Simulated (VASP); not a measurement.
# Sb3Au (I4/mmm) in VASP: a series of runs

Runs on Sb3Au. Level: LDA. Tasks: electric field gradients.

Program: VASP 6.6.1. These are calculated values, not measurements. Logs are shortened: lines on timing, memory, paths and dates and some standing lists are left out, and cuts for length are marked.

**1. The cell of the first run**

The structure is tetragonal, space group I4/mmm (No. 139). The conventional cell has a = 6.141 Å, b = 6.141 Å, c = 6.080 Å, α = 90.00°, β = 90.00°, γ = 90.00°. Within 4.0 Å of Sb (site symmetry mmm) lie 4 Sb at 3.04 to 3.07 Å and 2 Au at 3.07 Å. Within 4.0 Å of Sb (site symmetry 4/mmm) lie 2 Au at 3.04 Å and 4 Sb at 3.07 Å. Au (site symmetry 4/mmm) has 6 Sb at 3.04 to 3.07 Å within 4.0 Å.

**2. Electric field gradients, LDA (equal xx and yy strain of +1 %)**

Contents of INCAR:

```
  PREC = Accurate
  ENCUT = 400
  EDIFF = 1E-8
  ISMEAR = -1
  SIGMA = 0.05
  LREAL = False
  LASPH = True
  NELM = 120
  ALGO = Normal
  ISIF = 2
  LWAVE = False
  LCHARG = False
  LEFG = True
  NBANDS = 21
  GGA_COMPAT = False
```

Contents of KPOINTS:

```
regular mesh
0
Gamma
  10 10 10
```

Contents of POSCAR:

```
Sb3Au
1.0
   -3.0704000000      3.0704000000      3.0400000000
    3.0704000000     -3.0704000000      3.0400000000
    3.0704000000      3.0704000000     -3.0400000000
Sb Au
3 1
Direct
    0.0000000000      0.5000000000      0.5000000000
    0.5000000000      0.0000000000      0.5000000000
    0.5000000000      0.5000000000      0.0000000000
    0.0000000000      0.0000000000      0.0000000000
```

Potentials or basis: VASP PAW LDA potentials, release 64 (Sb, Au).

Launch:

```console
cat potpaw_LDA.64/Sb/POTCAR potpaw_LDA.64/Au/POTCAR > POTCAR
mpirun -np 1 vasp_std > vasp.out
```

OUTCAR:

```text
PREC = Accurate
   ENCUT = 400
   EDIFF = 1E-8
   ISMEAR = -1
   LREAL = False
   LASPH = True
   NELM = 120
   ISIF = 2

 ion  position               nearest neighbor table
   1  0.000  0.500  0.500-   2 3.04   2 3.04   4 3.07   4 3.07   3 3.07   3 3.07
   2  0.500  0.000  0.500-   1 3.04   1 3.04   4 3.07   3 3.07   4 3.07   3 3.07
   3  0.500  0.500  0.000-   4 3.04   4 3.04   1 3.07   2 3.07   1 3.07   2 3.07
   4  0.000  0.000  0.000-   3 3.04   3 3.04   1 3.07   1 3.07   2 3.07   2 3.07

  LATTYP: Found a body centered tetragonal cell.
 ALAT       =     6.1408000000
 C/A-ratio  =     0.9900990099

  Lattice vectors:

 A1 = (  -3.0704000000,   3.0704000000,   3.0400000000)
 A2 = (   3.0704000000,  -3.0704000000,   3.0400000000)
 A3 = (   3.0704000000,   3.0704000000,  -3.0400000000)

Analysis of symmetry for initial positions (statically):
=====================================================================
 Subroutine PRICEL returns:
 Original cell was already a primitive cell.

 Routine SETGRP: Setting up the symmetry group for a
 body centered tetragonal supercell.

 Subroutine GETGRP returns: Found 16 space group operations
 (whereof 16 operations were pure point group operations)
 out of a pool of 16 trial point group operations.

The static configuration has the point symmetry D_4h.

Analysis of symmetry for dynamics (positions and initial velocities):
=====================================================================
 Subroutine PRICEL returns:
 Original cell was already a primitive cell.

 Routine SETGRP: Setting up the symmetry group for a
 body centered tetragonal supercell.

 Subroutine GETGRP returns: Found 16 space group operations
 (whereof 16 operations were pure point group operations)
 out of a pool of 16 trial point group operations.

The dynamic configuration has the point symmetry D_4h.

 Subroutine INISYM returns: Found 16 space group operations
 (whereof 16 operations are pure point group operations),
 and found     1 'primitive' translations

----------------------------------------------------------------------------------------

[... 139 lines left out ...]
  free energy    TOTEN  =       -18.29649880 eV

  energy without entropy =      -18.27901195  energy(sigma->0) =      -18.28775537

 E-fermi :   6.2977     XC(G=0): -10.0121

 val. band max:        6.2942320288   @ k =   0.4000   0.1000   0.1000
 cond. band min:       6.3000968756   @ k =  -0.3000   0.2000   0.0000
 fundamental gap:      0.0058648468
 Fermi energy:         6.2976847802

 k-point     1 :       0.0000    0.0000    0.0000
  band No.  band energies     occupation
      1      -5.4325      2.00000
      2      -1.1776      2.00000
      3      -1.0756      2.00000
      4       2.5529      2.00000
      5       2.5529      2.00000
      6       2.5669      2.00000
[... 565 lines left out ...]
     20      12.1163      0.00000
     21      12.8614      0.00000

 [... further k-points ...]

------------------------ aborting loop because EDIFF is reached ----------------------------------------

  FORCE on cell =-STRESS in cart. coord.  units (eV):
  Direction    XX          YY          ZZ          XY          YZ          ZX
  --------------------------------------------------------------------------------------
  -------------------------------------------------------------------------------------
  Total       -6.2355742     -6.2355742     -5.7833439      0.0000000     -0.0000000     -0.0000000
  in kB      -87.1492274    -87.1492274    -80.8287956      0.0000000     -0.0000000     -0.0000000
  external PRESSURE =     -85.0424168 kB  Pullay stress =       0.0000000 kB

 VOLUME and BASIS-vectors are now :
 -----------------------------------------------------------------------------
  energy-cutoff  :      400.00
  volume of cell :      114.64
      direct lattice vectors                 reciprocal lattice vectors
    -3.070400000  3.070400000  3.040000000     0.000000000  0.162845232  0.164473684
     3.070400000 -3.070400000  3.040000000     0.162845232  0.000000000  0.164473684
     3.070400000  3.070400000 -3.040000000     0.162845232  0.162845232  0.000000000

 POSITION                                       TOTAL-FORCE (eV/Angst)
 -----------------------------------------------------------------------------------
      3.07040      0.00000      0.00000         0.000000     -0.000000      0.000000
      0.00000      3.07040      0.00000         0.000000     -0.000000     -0.000000
      0.00000      0.00000      3.04000        -0.000000      0.000000     -0.000000
      0.00000      0.00000      0.00000         0.000000     -0.000000      0.000000
 -----------------------------------------------------------------------------------
    total drift:                                0.000000     -0.000000     -0.000000

  FREE ENERGIE OF THE ION-ELECTRON SYSTEM (eV)
  ---------------------------------------------------
  free  energy   TOTEN  =       -18.2964987971 eV

  energy  without entropy=      -18.2790119465  energy(sigma->0) =      -18.28775537

 Electric field gradients (V/A^2)
---------------------------------------------------------------------
 ion       V_xx      V_yy      V_zz      V_xy      V_xz      V_yz
---------------------------------------------------------------------
   1      -1.331     0.360     0.971     0.000     0.000     0.000
   2       0.360    -1.331     0.971     0.000     0.000     0.000
   3       6.090     6.090   -12.179     0.000     0.000     0.000
   4       5.257     5.257   -10.513    -0.001    -0.001    -0.001
---------------------------------------------------------------------

 Electric field gradients after diagonalization (V/A^2)
 (convention: |V_zz| > |V_xx| > |V_yy|)
----------------------------------------------------------------------
 ion       V_xx      V_yy      V_zz     asymmetry (V_yy - V_xx)/ V_zz
----------------------------------------------------------------------
   1       0.971     0.360    -1.331       0.459
   2       0.971     0.360    -1.331       0.459
   3       6.090     6.090   -12.179       0.000
   4       5.258     5.256   -10.513       0.000
----------------------------------------------------------------------

           NMR quadrupolar parameters

 Cq : quadrupolar parameter    Cq=e*Q*V_zz/h
 eta: asymmetry parameters     (V_yy - V_xx)/ V_zz
 Q  : nuclear electric quadrupole moment in mb (millibarn)
----------------------------------------------------------------------
 ion       Cq(MHz)       eta       Q (mb)
----------------------------------------------------------------------
   1      -0.003       0.459       1.000
   2      -0.003       0.459       1.000
   3      -0.029       0.000       1.000
   4      -0.025       0.000       1.000
----------------------------------------------------------------------
```

Run time: 4.1 min. Hardware: 1 thread of Intel Xeon 8259CL, shared host; peak memory 0.28 GiB.

Results:

| Property | Result |
| --- | --- |
| Free energy | -18.2965 eV |
| Pressure | -8.5 GPa |
| Band gap on the k mesh | zero (bands 13 and 14 overlap by 2.58 eV) |
| Largest electric field gradient by atom | Sb -1.3, -12.2 (each value once); Au -10.5 V/Å² |

Stress tensor (GPa, compression positive):
```
-8.71  0.00  0.00
 0.00 -8.71  0.00
 0.00  0.00 -8.08
```

Electric field gradients, principal values (V/Å²):
```csv
atom,least,middle,greatest (by size)
1 Sb,0.360,0.971,-1.331
2 Sb,0.360,0.971,-1.331
3 Sb,6.090,6.090,-12.179
4 Au,5.256,5.258,-10.513
```

Caveat: the cell differs from its parent crystal (equal xx and yy strain of +1 %); the cell stands under tension; without QUAD_EFG the Cq values of the log hold for a quadrupole moment of 1 mb, not for the nuclei; spin-orbit coupling is left out, which moves the levels of the heavy elements.

**3. Electric field gradients, LDA (equal xx and yy strain of +1 %)**

Contents of INCAR:

```
PREC = Accurate ; ENCUT = 400
EDIFF = 1E-8 ; ISMEAR = -1
SIGMA = 0.05 ; LREAL = False
LASPH = True ; NELM = 120
ALGO = Normal ; ISIF = 2
LWAVE = False ; LCHARG = False
GGA = CA ; LEFG = True
NBANDS = 21 ; GGA_COMPAT = False
```

Contents of KPOINTS:

```
Automatic mesh
0
Gamma
  10 10 10
```

POSCAR is that of step 2.

Potentials or basis: VASP PAW LDA potentials, release 64 (Sb, Au).

Launch:

```console
cat potpaw_LDA.64/Sb/POTCAR potpaw_LDA.64/Au/POTCAR > POTCAR
mpirun -np 1 vasp_std > vasp.out
```

OUTCAR:

```text
PREC = Accurate
   ENCUT = 400
   EDIFF = 1E-8
   ISMEAR = -1
   LREAL = False
   LASPH = True
   NELM = 120
   ISIF = 2
   GGA = CA

 ion  position               nearest neighbor table
   1  0.000  0.500  0.500-   2 3.04   2 3.04   4 3.07   4 3.07   3 3.07   3 3.07
   2  0.500  0.000  0.500-   1 3.04   1 3.04   4 3.07   3 3.07   4 3.07   3 3.07
   3  0.500  0.500  0.000-   4 3.04   4 3.04   1 3.07   2 3.07   1 3.07   2 3.07
   4  0.000  0.000  0.000-   3 3.04   3 3.04   1 3.07   1 3.07   2 3.07   2 3.07

  LATTYP: Found a body centered tetragonal cell.
 ALAT       =     6.1408000000
 C/A-ratio  =     0.9900990099

  Lattice vectors:

 A1 = (  -3.0704000000,   3.0704000000,   3.0400000000)
[... 801 lines left out ...]
 ion       V_xx      V_yy      V_zz      V_xy      V_xz      V_yz
---------------------------------------------------------------------
   1      -1.331     0.360     0.971     0.000     0.000     0.000
   2       0.360    -1.331     0.971     0.000     0.000     0.000
   3       6.090     6.090   -12.179     0.000     0.000     0.000
   4       5.257     5.257   -10.513    -0.001    -0.001    -0.001
---------------------------------------------------------------------

 Electric field gradients after diagonalization (V/A^2)
 (convention: |V_zz| > |V_xx| > |V_yy|)
----------------------------------------------------------------------
 ion       V_xx      V_yy      V_zz     asymmetry (V_yy - V_xx)/ V_zz
----------------------------------------------------------------------
   1       0.971     0.360    -1.331       0.459
   2       0.971     0.360    -1.331       0.459
   3       6.090     6.090   -12.179       0.000
   4       5.258     5.256   -10.513       0.000
----------------------------------------------------------------------

           NMR quadrupolar parameters

 Cq : quadrupolar parameter    Cq=e*Q*V_zz/h
 eta: asymmetry parameters     (V_yy - V_xx)/ V_zz
 Q  : nuclear electric quadrupole moment in mb (millibarn)
----------------------------------------------------------------------
 ion       Cq(MHz)       eta       Q (mb)
----------------------------------------------------------------------
   1      -0.003       0.459       1.000
   2      -0.003       0.459       1.000
   3      -0.029       0.000       1.000
   4      -0.025       0.000       1.000
----------------------------------------------------------------------
```

stdout:

```text
POSCAR found type information on POSCAR SbAu
 POSCAR found :  2 types and       4 ions
 scaLAPACK will be used
 LDA part: xc-table for (Slater(with rela. corr.)+CA(PZ))
 , standard interpolation
 POSCAR, INCAR and KPOINTS ok, starting setup
 FFT: planning ... GRIDC
 FFT: planning ... GRID_SOFT
 FFT: planning ... GRID
 WAVECAR not read
 entering main loop
ion   1

ion   2

ion   3

ion   4
```

It took 4.3 min on 1 thread of Intel Xeon 8259CL, shared host; peak memory 0.28 GiB.

What came out:

- Free energy: -18.2965 eV
- Pressure: -8.5 GPa
- Band gap on the k mesh: zero (bands 13 and 14 overlap by 2.58 eV)
- Largest electric field gradient by atom: Sb -1.3, -12.2 (each value once); Au -10.5 V/Å²

Stress tensor (GPa, compression positive):
```
-8.71  0.00  0.00
 0.00 -8.71  0.00
 0.00  0.00 -8.08
```

Levels at points of the mesh, in eV from the Fermi level:
```csv
k point,band 11,band 12,band 13,band 14,band 15,band 16
"(0.00, 0.00, 0.00)",-3.23,-1.34,-1.31,-1.31,-1.07,3.84
"(0.50, 0.00, 0.00)",-1.92,-0.42,-0.09,0.10,0.93,2.41
"(0.50, 0.50, 0.00)",-1.93,-0.47,-0.14,0.05,0.84,2.38
"(0.50, 0.50, 0.50)",-3.39,-0.14,-0.09,-0.05,-0.05,5.67
```

Electric field gradients, principal values (V/Å²):
```
atom  least  middle  greatest (by size)
1 Sb  0.360   0.971              -1.331
2 Sb  0.360   0.971              -1.331
3 Sb  6.090   6.090             -12.179
4 Au  5.256   5.258             -10.513
```

Caveat: the cell differs from its parent crystal (equal xx and yy strain of +1 %); the cell stands under tension; without QUAD_EFG the Cq values of the log hold for a quadrupole moment of 1 mb, not for the nuclei; spin-orbit coupling is left out, which moves the levels of the heavy elements.

**4. Electric field gradients, LDA (equal xx and yy strain of +2 %)**

Contents of INCAR:

```
SYSTEM = Sb3Au
  PREC = Accurate
  ENCUT = 400
  EDIFF = 1E-8
  ISMEAR = -1
  SIGMA = 0.05
  LREAL = .FALSE.
  LASPH = .TRUE.
  NELM = 120
  ALGO = Normal
  ISIF = 2
  LWAVE = .FALSE.
  LCHARG = .FALSE.
  LEFG = .TRUE.
  NBANDS = 21
  GGA_COMPAT = .FALSE.
```

Contents of KPOINTS:

```
regular mesh
0
G
  10 10 10
  0 0 0
```

Contents of POSCAR:

```
Sb3Au
1.0
   -3.1008000000      3.1008000000      3.0400000000
    3.1008000000     -3.1008000000      3.0400000000
    3.1008000000      3.1008000000     -3.0400000000
Sb Au
3 1
Direct
    0.0000000000      0.5000000000      0.5000000000
    0.5000000000      0.0000000000      0.5000000000
    0.5000000000      0.5000000000      0.0000000000
    0.0000000000      0.0000000000      0.0000000000
```

Potentials or basis: VASP PAW LDA potentials, release 64 (Sb, Au).

Launch:

```console
cat potpaw_LDA.64/Sb/POTCAR potpaw_LDA.64/Au/POTCAR > POTCAR
mpirun -np 1 vasp_std > vasp.out
```

OUTCAR:

```text
SYSTEM = Sb3Au
   PREC = Accurate
   ENCUT = 400
   EDIFF = 1E-8
   ISMEAR = -1
   LREAL = .FALSE.
   LASPH = .TRUE.
   NELM = 120
   ISIF = 2

 ion  position               nearest neighbor table
   1  0.000  0.500  0.500-   2 3.04   2 3.04   4 3.10   4 3.10   3 3.10   3 3.10
   2  0.500  0.000  0.500-   1 3.04   1 3.04   4 3.10   3 3.10   4 3.10   3 3.10
   3  0.500  0.500  0.000-   4 3.04   4 3.04   1 3.10   2 3.10   1 3.10   2 3.10
   4  0.000  0.000  0.000-   3 3.04   3 3.04   1 3.10   1 3.10   2 3.10   2 3.10

  LATTYP: Found a body centered tetragonal cell.
 ALAT       =     6.2016000000
 C/A-ratio  =     0.9803921569

  Lattice vectors:

 A1 = (  -3.1008000000,   3.1008000000,   3.0400000000)
 A2 = (   3.1008000000,  -3.1008000000,   3.0400000000)
 A3 = (   3.1008000000,   3.1008000000,  -3.0400000000)

Analysis of symmetry for initial positions (statically):
=====================================================================
 Subroutine PRICEL returns:
 Original cell was already a primitive cell.

 Routine SETGRP: Setting up the symmetry group for a
[... 778 lines left out ...]
      0.00000      3.10080      0.00000        -0.000000     -0.000000     -0.000000
      0.00000      0.00000      3.04000         0.000000      0.000000      0.000000
      0.00000      0.00000      0.00000         0.000000     -0.000000     -0.000000
 -----------------------------------------------------------------------------------
    total drift:                                0.000000     -0.000000     -0.000000

  FREE ENERGIE OF THE ION-ELECTRON SYSTEM (eV)
  ---------------------------------------------------
  free  energy   TOTEN  =       -18.1666653316 eV

  energy  without entropy=      -18.1494394331  energy(sigma->0) =      -18.15805238

 Electric field gradients (V/A^2)
---------------------------------------------------------------------
 ion       V_xx      V_yy      V_zz      V_xy      V_xz      V_yz
---------------------------------------------------------------------
   1       0.968    -0.806    -0.161    -0.000    -0.000    -0.000
   2      -0.806     0.968    -0.161    -0.000    -0.000    -0.000
   3      10.843    10.843   -21.686    -0.000    -0.000    -0.000
   4      10.298    10.298   -20.596    -0.001    -0.001    -0.001
---------------------------------------------------------------------

 Electric field gradients after diagonalization (V/A^2)
 (convention: |V_zz| > |V_xx| > |V_yy|)
----------------------------------------------------------------------
 ion       V_xx      V_yy      V_zz     asymmetry (V_yy - V_xx)/ V_zz
----------------------------------------------------------------------
   1      -0.806    -0.161     0.968       0.666
   2      -0.806    -0.161     0.968       0.666
   3      10.843    10.843   -21.686       0.000
   4      10.299    10.297   -20.596       0.000
----------------------------------------------------------------------

           NMR quadrupolar parameters

 Cq : quadrupolar parameter    Cq=e*Q*V_zz/h
 eta: asymmetry parameters     (V_yy - V_xx)/ V_zz
 Q  : nuclear electric quadrupole moment in mb (millibarn)
----------------------------------------------------------------------
 ion       Cq(MHz)       eta       Q (mb)
----------------------------------------------------------------------
   1       0.002       0.666       1.000
   2       0.002       0.666       1.000
   3      -0.052       0.000       1.000
   4      -0.050       0.000       1.000
----------------------------------------------------------------------
```

Wall time 4.3 min (1 thread of Intel Xeon 8259CL, shared host); peak memory 0.29 GiB.

What came out:

| Item | Value |
| --- | --- |
| Free energy | -18.1667 eV |
| Pressure | -9.2 GPa |
| Band gap on the k mesh | zero (bands 13 and 14 overlap by 2.46 eV) |
| Largest electric field gradient by atom | Sb +1.0, -21.7 (each value once); Au -20.6 V/Å² |

Electric field gradients, principal values (V/Å²):
```
atom   least  middle  greatest (by size)
1 Sb  -0.161  -0.806               0.968
2 Sb  -0.161  -0.806               0.968
3 Sb  10.843  10.843             -21.686
4 Au  10.297  10.299             -20.596
```

Caveat: the cell differs from its parent crystal (equal xx and yy strain of +2 %); the cell stands under tension; without QUAD_EFG the Cq values of the log hold for a quadrupole moment of 1 mb, not for the nuclei; spin-orbit coupling is left out, which moves the levels of the heavy elements.
